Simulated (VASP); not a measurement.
Wanted: the native input for a VASP 6.6.1 run.

| Property | Result |
| --- | --- |
| Task | single point |
| Functional | PBE |
| Potentials or basis | VASP PAW PBE potentials, release 64 (Sn_d, P) |
| Cutoff | 520 eV |
| k mesh | 10 × 10 × 4 |
| Occupations | gaussian, width 0.1 eV |
| Spin | no spin polarisation |
| Dipole correction | no |
| Further INCAR settings | ALGO = Normal; EDIFF = 1e-06; NBANDS = 40 |

The structure of Sn3P4 lies in POSCAR:

```
Sn3P4
1.0
    3.5899647572      0.0000000000      0.0000000000
    0.0000000000      3.9212145865      0.0000000000
    0.0000000000      0.0000000000     11.2559223032
Sn P
3 4
Direct
    0.0000000000      0.0000000000      0.2488899524
    0.5000000000      0.0000000000      0.5000000000
    0.0000000000      0.0000000000      0.7511100476
    0.5000000000      0.5000000000      0.1440015312
    0.0000000000      0.5000000000      0.5000000000
    0.5000000000      0.5000000000      0.8559984688
    0.0000000000      0.5000000000      0.0000000000
```

This cell differs from its parent crystal: atoms taken out.

These files were run (other wordings do the same):

INCAR

```
PREC = Accurate ; ENCUT = 520
EDIFF = 1E-6 ; ISMEAR = 0
SIGMA = 0.1 ; LREAL = F
LASPH = T ; NELM = 60
ALGO = Normal ; ISIF = 2
LWAVE = F ; LCHARG = F
GGA = PE ; NBANDS = 40
```

KPOINTS

```
Automatic mesh
0
Gamma
  10 10 4
```

Potentials or basis: VASP PAW PBE potentials, release 64 (Sn_d, P).

Launch:

```console
$ cat potpaw_PBE.64/Sn_d/POTCAR potpaw_PBE.64/P/POTCAR > POTCAR
$ mpirun -np 1 vasp_std > vasp.out
```

Results of the run:

| Property | Result |
| --- | --- |
| Pressure | -0.1 GPa |
| Largest force | 0.013 eV/Å |
| Band gap on the k mesh | zero (bands 31 and 32 overlap by 2.10 eV) |

Caveat: the cell differs from its parent crystal (atoms taken out); spin-orbit coupling is left out, which moves the levels of the heavy elements.

Run time: 9 min on 1 thread of Intel Xeon 8481C, with other jobs on the host, peak memory 0.61 GiB.
